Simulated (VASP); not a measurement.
# GeSe in VASP: notebook

Runs on GeSe. Level: PBEsol. Tasks: single point.

Program: VASP 6.6.1. These are calculated values, not measurements. Logs are shortened: lines on timing, memory, paths and dates and some standing lists are left out, and cuts for length are marked.

### Step 1. The cell of the first run

The cell holds a slab with vacuum, 20 atoms: a = 3.854 Å, b = 4.267 Å, c = 39.224 Å, α = 90.00°, β = 90.00°, γ = 90.00°.

### Step 2. Single point, PBEsol

INCAR reads:

```
ALGO = Normal ; DIPOL = 0.5 0.5 0.500
EDIFF = 1E-6 ; ENCUT = 520
GGA = PS ; IDIPOL = 3
ISIF = 2 ; ISMEAR = 0
KPAR = 4 ; LASPH = T
LCHARG = F ; LDIPOL = T
LREAL = Auto ; LWAVE = F
NBANDS = 116 ; NELM = 80
PREC = Accurate ; SIGMA = 0.05
```

KPOINTS reads:

```
k-points
0
Gamma
  9 8 1
```

POSCAR reads:

```
GeSe
1.0
    3.8543821042      0.0000000000      0.0000000000
    0.0000000000      4.2673309546      0.0000000000
    0.0000000000      0.0000000000     39.2235240798
Ge Se
10 10
Direct
    0.7500000000      0.6069329038      0.1912117836
    0.2500000000      0.1069329038      0.2626114929
    0.7500000000      0.8930670962      0.3277559645
    0.2500000000      0.3930670962      0.3991556738
    0.7500000000      0.6069329038      0.4643001454
    0.2500000000      0.1069329038      0.5356998546
    0.7500000000      0.8930670962      0.6008443262
    0.2500000000      0.3930670962      0.6722440355
    0.7500000000      0.6069329038      0.7373885071
    0.2500000000      0.1069329038      0.8087882164
    0.2500000000      0.0061952206      0.1980230034
    0.7500000000      0.5061952206      0.2558002731
    0.2500000000      0.4938047794      0.3345671843
    0.7500000000      0.9938047794      0.3923444540
    0.2500000000      0.0061952206      0.4711113652
    0.7500000000      0.5061952206      0.5288886348
    0.2500000000      0.4938047794      0.6076555460
    0.7500000000      0.9938047794      0.6654328157
    0.2500000000      0.0061952206      0.7441997269
    0.7500000000      0.5061952206      0.8019769966
```

Potentials or basis: VASP PAW PBE potentials, release 64 (Ge_d, Se).

Command:

```sh
cat potpaw_PBE.64/Ge_d/POTCAR potpaw_PBE.64/Se/POTCAR > POTCAR
mpirun -np 4 vasp_std > vasp.out
```

OUTCAR:

```text
EDIFF = 1E-6
   ENCUT = 520
   GGA = PS
   ISIF = 2
   ISMEAR = 0
   LASPH = T
   LREAL = Auto
   NELM = 80
   PREC = Accurate

 ion  position               nearest neighbor table
   1  0.750  0.607  0.191-  12 2.57  11 2.59  11 2.59
   2  0.250  0.107  0.263-  11 2.57  12 2.59  12 2.59
   3  0.750  0.893  0.328-  14 2.57  13 2.59  13 2.59
   4  0.250  0.393  0.399-  13 2.57  14 2.59  14 2.59
   5  0.750  0.607  0.464-  16 2.57  15 2.59  15 2.59
   6  0.250  0.107  0.536-  15 2.57  16 2.59  16 2.59
[... 12 lines left out ...]
  19  0.250  0.006  0.744-  10 2.57   9 2.59   9 2.59
  20  0.750  0.506  0.802-   9 2.57  10 2.59  10 2.59

  LATTYP: Found a simple orthorhombic cell.
 ALAT       =     3.8543821042
 B/A-ratio  =     1.1071374968
 C/A-ratio  =    10.1763455255

  Lattice vectors:

 A1 = (   3.8543821042,   0.0000000000,   0.0000000000)
 A2 = (   0.0000000000,   4.2673309546,   0.0000000000)
 A3 = (   0.0000000000,   0.0000000000,  39.2235240798)

Analysis of symmetry for initial positions (statically):
=====================================================================
 Subroutine PRICEL returns:
 Original cell was already a primitive cell.

 Routine SETGRP: Setting up the symmetry group for a
 simple orthorhombic supercell.

 Subroutine GETGRP returns: Found  4 space group operations
 (whereof  1 operations were pure point group operations)
 out of a pool of  8 trial point group operations.

The static configuration has the point symmetry C_1 .
 The point group associated with its full space group is C_2v.

Analysis of symmetry for dynamics (positions and initial velocities):
=====================================================================
 Subroutine PRICEL returns:
 Original cell was already a primitive cell.

 Routine SETGRP: Setting up the symmetry group for a
 simple orthorhombic supercell.

 Subroutine GETGRP returns: Found  4 space group operations
 (whereof  1 operations were pure point group operations)
 out of a pool of  8 trial point group operations.

The dynamic configuration has the point symmetry C_1 .
 The point group associated with its full space group is C_2v.

 Subroutine INISYM returns: Found  4 space group operations
 (whereof  1 operations are pure point group operations),
 and found     1 'primitive' translations

----------------------------------------------------------------------------------------

                                     Primitive cell

  volume of cell :     645.1455

  direct lattice vectors                    reciprocal lattice vectors
     3.854382104  0.000000000  0.000000000     0.259444957  0.000000000  0.000000000
     0.000000000  4.267330955  0.000000000     0.000000000  0.234338515  0.000000000
     0.000000000  0.000000000 39.223524080     0.000000000  0.000000000  0.025494904

  length of vectors
     3.854382104  4.267330955 39.223524080     0.259444957  0.234338515  0.025494904

  position of ions in fractional coordinates (direct lattice)
     0.750000000  0.606932904  0.191211784
     0.250000000  0.106932904  0.262611493
     0.750000000  0.893067096  0.327755964
     0.250000000  0.393067096  0.399155674
     0.750000000  0.606932904  0.464300145
     0.250000000  0.106932904  0.535699855
[... 12 lines left out ...]
     0.250000000  0.006195221  0.744199727
     0.750000000  0.506195221  0.801976997

  ion indices of the primitive-cell ions
   primitive index   ion index
                 1           1
                 2           2
                 3           3
                 4           4
                 5           5
                 6           6
[... 12 lines left out ...]
                19          19
                20          20

----------------------------------------------------------------------------------------

 KPOINTS: k-points

Automatic generation of k-mesh.
 Grid dimensions read from file:
 generate k-points for:    9    8    1

 Generating k-lattice:

  Cartesian coordinates                     Fractional coordinates (reciprocal lattice)
     0.028827217  0.000000000  0.000000000     0.111111111  0.000000000  0.000000000
     0.000000000  0.029292314  0.000000000     0.000000000  0.125000000  0.000000000
     0.000000000  0.000000000  0.025494904     0.000000000  0.000000000  1.000000000

  Length of vectors
     0.028827217  0.029292314  0.025494904

  Shift w.r.t. Gamma in fractional coordinates (k-lattice)
     0.000000000  0.000000000  0.000000000

 Subroutine IBZKPT returns following result:
 ===========================================

 Found     25 irreducible k-points:

 Following reciprocal coordinates:
            Coordinates               Weight
  0.000000  0.000000  0.000000      1.000000
  0.111111  0.000000  0.000000      2.000000
  0.222222  0.000000  0.000000      2.000000
  0.333333  0.000000  0.000000      2.000000
  0.444444  0.000000  0.000000      2.000000
  0.000000  0.125000  0.000000      2.000000
[... 16 lines left out ...]
  0.222222  0.500000  0.000000      2.000000
  0.333333  0.500000  0.000000      2.000000
   k-points           NKPTS =     25   k-points in BZ     NKDIM =     25   number of bands    NBANDS=    116
   number of dos      NEDOS =    301   number of ions     NIONS =     20
   total plane-waves  NPLWV = 282240
   dimension x,y,z NGX =    30 NGY =   32 NGZ =  294
   dimension x,y,z NGXF=    60 NGYF=   64 NGZF=  588
   ions per type =              10  10
   NGX,Y,Z   is equivalent  to a cutoff of  12.94, 12.47, 12.46 a.u.
   NGXF,Y,Z  is equivalent  to a cutoff of  25.88, 24.93, 24.92 a.u.
 SYSTEM =  unknown system
   PREC   = accura    normal or accurate (medium, high low for compatibility)
   ISTART =      0    job   : 0-new  1-cont  2-samecut
   ICHARG =      2    charge: 1-file 2-atom 10-const
   ISPIN  =      1    spin polarized calculation?
   LNONCOLLINEAR =      F non collinear calculations
   LSORBIT =      F    spin-orbit coupling
   LASPH  =      T    aspherical Exc in radial PAW
   ENCUT  =  520.0 eV  38.22 Ry    6.18 a.u.   7.17  7.93 72.93*2*pi/ulx,y,z
   NELM   =     80;   NELMIN=  2; NELMDL= -5     # of ELM steps
   EDIFF  = 0.1E-05   stopping-criterion for ELM
   LREAL  =      T    real-space projection
   EDIFFG = 0.1E-04   stopping-criterion for IOM
   NSW    =      0    number of steps for IOM
   IBRION =     -1    ionic relax: 0-MD 1-quasi-New 2-CG
   NFREE  =      0    steps in history (QN), initial steepest desc. (CG)
   ISIF   =      2    stress and relaxation
   ISYM   =      2    0-nonsym 1-usesym 2-fastsym
   POTIM  = 0.5000    time-step for ionic-motion
   TEBEG  =    0.0;   TEEND  =   0.0 temperature during run
   PSTRESS=    0.0 pullay stress
   NELECT =     200.0000    total number of electrons
   NUPDOWN=      -1.0000    fix difference up-down
   EMIN   =  10.00;   EMAX   =-10.00  energy-range for DOS
   EFERMI =   0.00;   METHOD = LEGACY
   ISMEAR =     0;   SIGMA  =   0.05  broadening in eV -4-tet -1-fermi 0-gaus
   EFERMI_NEDOS =   21; number of points for ismear=-14 and -15
   IALGO  =     38    algorithm
   IMIX   =      4    mixing-type and parameters
     AMIX     =   0.40;   BMIX     =  1.00
     AMIX_MAG =   1.60;   BMIX_MAG =  1.00
  volume/ion in A,a.u.               =      32.26       217.68
  Fermi-wavevector in a.u.,A,eV,Ry     =   1.107981  2.093780 16.702806  1.227622
  Thomas-Fermi vector in A             =   2.244502
   LORBIT       =      0    0 simple, 1 ext, 2 COOP (PROOUT), +10 PAW based schemes
   GGA     = PS    functional components
   LHFCALC =     F    Hartree Fock is set to
   AEXX    =    0.0000 exact exchange contribution
   IVDW    =     0    specifies the selected vdW correction
   LEPSILON=     F    determine dielectric tensor
   LRPA    =     F    only Hartree local field effects (RPA)
 non-spin polarized calculation
 Gauss-broadening in eV      SIGMA  =   0.05
  energy-cutoff  :      520.00
  volume of cell :      645.15
 maximum number of plane-waves:     17431
 NGX is ok and might be reduce to    30

 dipolmoment           0.000000      0.000000     -0.000000 electrons x Angstroem

 number of electron     200.0000034 magnetization

 dipolmoment           0.000000      0.000000      0.000000 electrons x Angstroem

 Free energy of the ion-electron system (eV)
  ---------------------------------------------------
  ext. energy  EPLUGINS =         0.00000000
  ---------------------------------------------------
  free energy    TOTEN  =       -92.10317779 eV

  energy without entropy =      -92.10317779  energy(sigma->0) =      -92.10317779

 E-fermi :   2.0783     XC(G=0):  -7.3553

 val. band max:        1.8159471376   @ k =   0.0000   0.3750   0.0000
 cond. band min:       2.3585056572   @ k =   0.0000   0.0000   0.0000
 fundamental gap:      0.5425585195
 Fermi energy:         2.0783484933

 k-point     1 :       0.0000    0.0000    0.0000
  band No.  band energies     occupation
      1     -22.8070      2.00000
      2     -22.8030      2.00000
      3     -22.8026      2.00000
      4     -22.8017      2.00000
      5     -22.8000      2.00000
      6     -22.7996      2.00000
[... 104 lines left out ...]
    111       4.8155      0.00000
    112       4.9135      0.00000

 k-point     2 :       0.1111    0.0000    0.0000
  band No.  band energies     occupation
      1     -22.8062      2.00000
      2     -22.8036      2.00000
      3     -22.8021      2.00000
      4     -22.8017      2.00000
      5     -22.7992      2.00000
      6     -22.7991      2.00000
[... 2522 lines left out ...]
 k-point    24 :       0.3333    0.5000    0.0000
  band No.  band energies     occupation
      1     -22.8088      2.00000
      2     -22.8088      2.00000
      3     -22.8035      2.00000
      4     -22.8035      2.00000
      5     -22.7983      2.00000
      6     -22.7983      2.00000
[... 104 lines left out ...]
    111       6.1281      0.00000
    112       6.1286      0.00000

 [... further k-points ...]

 [bands above 112 left out]

------------------------ aborting loop because EDIFF is reached ----------------------------------------

 vacuum level on the upper side and lower side of the slab       (xc-potential included)        -0.150        -0.150

  FORCE on cell =-STRESS in cart. coord.  units (eV):
  Direction    XX          YY          ZZ          XY          YZ          ZX
  --------------------------------------------------------------------------------------
  -------------------------------------------------------------------------------------
  Total        0.3016890      0.3726962     -1.3614867      0.0000000      0.0000000      0.0000000
  in kB        0.7492251      0.9255671     -3.3811645      0.0000000      0.0000000      0.0000000
  external PRESSURE =      -0.5687908 kB  Pullay stress =       0.0000000 kB

 VOLUME and BASIS-vectors are now :
 -----------------------------------------------------------------------------
  energy-cutoff  :      520.00
  volume of cell :      645.15
      direct lattice vectors                 reciprocal lattice vectors
     3.854382104  0.000000000  0.000000000     0.259444957  0.000000000  0.000000000
     0.000000000  4.267330955  0.000000000     0.000000000  0.234338515  0.000000000
     0.000000000  0.000000000 39.223524080     0.000000000  0.000000000  0.025494904

 POSITION                                       TOTAL-FORCE (eV/Angst)
 -----------------------------------------------------------------------------------
      2.89079      2.58998      7.50000        -0.000000     -0.075283      0.324627
      0.96360      0.45632     10.30055         0.000000     -0.039029     -0.063802
      2.89079      3.81101     12.85574        -0.000000      0.006376     -0.022814
      0.96360      1.67735     15.65629         0.000000      0.010920      0.010766
      2.89079      2.58998     18.21149         0.000000     -0.006942     -0.018316
      0.96360      0.45632     21.01204         0.000000     -0.006942      0.018316
[... 12 lines left out ...]
      0.96360      0.02644     29.19014         0.000000      0.050512      0.142262
      2.89079      2.16010     31.45636        -0.000000      0.054217      0.096807
 -----------------------------------------------------------------------------------
    total drift:                                0.000000     -0.019335     -0.000025

  FREE ENERGIE OF THE ION-ELECTRON SYSTEM (eV)
  ---------------------------------------------------
  free  energy   TOTEN  =       -92.1031777940 eV

  energy  without entropy=      -92.1031777940  energy(sigma->0) =      -92.10317779

 vacuum level on the upper side and lower side of the slab         6.157         6.157
```

Wall time 20 min (4 MPI ranks of Intel Xeon Platinum 8488C (Sapphire Rapids), shared host); peak memory 1.3 GiB.

Results:

```yaml
Free_energy: -92.1032 eV
Largest_force: 0.333 eV/Å
Band_gap_on_the_k_mesh: 0.54 eV (least direct gap 0.75 eV)
```

Forces on the atoms (eV/Å):
```
Ge   0.000 -0.075  0.325
Ge   0.000 -0.039 -0.064
Ge   0.000  0.006 -0.023
Ge   0.000  0.011  0.011
Ge   0.000 -0.007 -0.018
Ge   0.000 -0.007  0.018
Ge   0.000  0.011 -0.011
Ge   0.000  0.006  0.023
Ge   0.000 -0.039  0.064
Ge   0.000 -0.075 -0.325
Se   0.000  0.054 -0.097
Se   0.000  0.051 -0.142
Se   0.000  0.006 -0.006
Se   0.000 -0.014  0.010
Se   0.000  0.007 -0.009
Se   0.000  0.007  0.009
Se   0.000 -0.014 -0.010
Se   0.000  0.006  0.006
Se   0.000  0.051  0.142
Se   0.000  0.054  0.097
```

Levels at points of the mesh, in eV from the valence-band top:
| k point | band 97 | band 98 | band 99 | band 100 | band 101 | band 102 | band 103 | band 104 |
| --- | --- | --- | --- | --- | --- | --- | --- | --- |
| (0.00, 0.00, 0.00) | -0.64 | -0.45 | -0.29 | -0.29 | 0.54 | 1.13 | 1.97 | 2.28 |
| (0.00, 0.50, 0.00) | -0.50 | -0.50 | -0.46 | -0.46 | 1.04 | 1.04 | 1.09 | 1.09 |

Caveat: the PAW data sets were made with another functional, which shifts forces and pressure a little.

### Step 3. Single point, PBEsol

INCAR reads:

```
PREC = Accurate ; ENCUT = 520
EDIFF = 1E-6 ; ISMEAR = 0
SIGMA = 0.05 ; LREAL = Auto
LASPH = True ; NELM = 60
ALGO = Normal ; ISIF = 2
LWAVE = False ; LCHARG = True
LDIPOL = True ; IDIPOL = 3
DIPOL = 0.5 0.5 0.500 ; GGA = PS
LVHAR = True ; LVACPOTAV = True
NBANDS = 116 ; KPAR = 4
```

KPOINTS reads:

```
Automatic mesh
0
Gamma
  9 8 1
```

POSCAR reads:

```
GeSe
1.0
    3.8543821042      0.0000000000      0.0000000000
    0.0000000000      4.2673309546      0.0000000000
    0.0000000000      0.0000000000     39.2235240798
Ge Se
10 10
Direct
    0.7500000000      0.5963807808      0.1939524333
    0.2500000000      0.0995239974      0.2603198023
    0.7500000000      0.8959296621      0.3281786736
    0.2500000000      0.3969786737      0.3993438372
    0.7500000000      0.6094707818      0.4642630413
    0.2500000000      0.1094656918      0.5357380234
    0.7500000000      0.8969878938      0.6006597976
    0.2500000000      0.3959450674      0.6718242640
    0.7500000000      0.5995165847      0.7396769412
    0.2500000000      0.0963732248      0.8060437893
    0.2500000000      0.0056999462      0.1960603631
    0.7500000000      0.5073309921      0.2572676271
    0.2500000000      0.4964837347      0.3348516617
    0.7500000000      0.9971638937      0.3925700195
    0.2500000000      0.0081623608      0.4711606078
    0.7500000000      0.5081589092      0.5288395019
    0.2500000000      0.4971740909      0.6074328254
    0.7500000000      0.9964941988      0.6651518031
    0.2500000000      0.0073233769      0.7427287272
    0.7500000000      0.5056923871      0.8039362601
```

Potentials or basis: VASP PAW PBE potentials, release 64 (Ge_d, Se).

Command:

```sh
cat potpaw_PBE.64/Ge_d/POTCAR potpaw_PBE.64/Se/POTCAR > POTCAR
mpirun -np 4 vasp_std > vasp.out
```

It took 22 min on 4 MPI ranks of Intel Xeon Platinum 8259CL at 2.50GHz (Skylake/Cascade Lake), shared host; peak memory 1.4 GiB.

The run converged. Its results:

```yaml
Free_energy: -92.1487 eV
Largest_force: 0.031 eV/Å
Band_gap_on_the_k_mesh: 0.60 eV (least direct gap 0.73 eV)
```

Forces on the atoms (eV/Å):
```
Ge   0.000 -0.012 -0.022
Ge   0.000 -0.014  0.023
Ge   0.000  0.012 -0.014
Ge   0.000  0.009  0.015
Ge   0.000 -0.015 -0.015
Ge   0.000 -0.015  0.015
Ge   0.000  0.009 -0.015
Ge   0.000  0.012  0.014
Ge   0.000 -0.014 -0.023
Ge   0.000 -0.012  0.022
Se   0.000  0.013 -0.028
Se   0.000  0.015  0.015
Se   0.000 -0.012 -0.013
Se   0.000 -0.014  0.013
Se   0.000  0.017 -0.009
Se   0.000  0.017  0.009
Se   0.000 -0.013 -0.012
Se   0.000 -0.012  0.012
Se   0.000  0.015 -0.015
Se   0.000  0.013  0.029
```

Levels at points of the mesh, in eV from the valence-band top:
| k point | band 96 | band 97 | band 98 | band 99 | band 100 | band 101 | band 102 | band 103 | band 104 | band 105 |
| --- | --- | --- | --- | --- | --- | --- | --- | --- | --- | --- |
| (0.00, 0.00, 0.00) | -0.92 | -0.77 | -0.61 | -0.45 | -0.38 | 0.61 | 1.23 | 2.03 | 2.27 | 2.27 |
| (0.00, 0.50, 0.00) | -0.62 | -0.52 | -0.52 | -0.46 | -0.46 | 1.02 | 1.02 | 1.11 | 1.11 | 1.54 |

Caveat: the PAW data sets were made with another functional, which shifts forces and pressure a little.
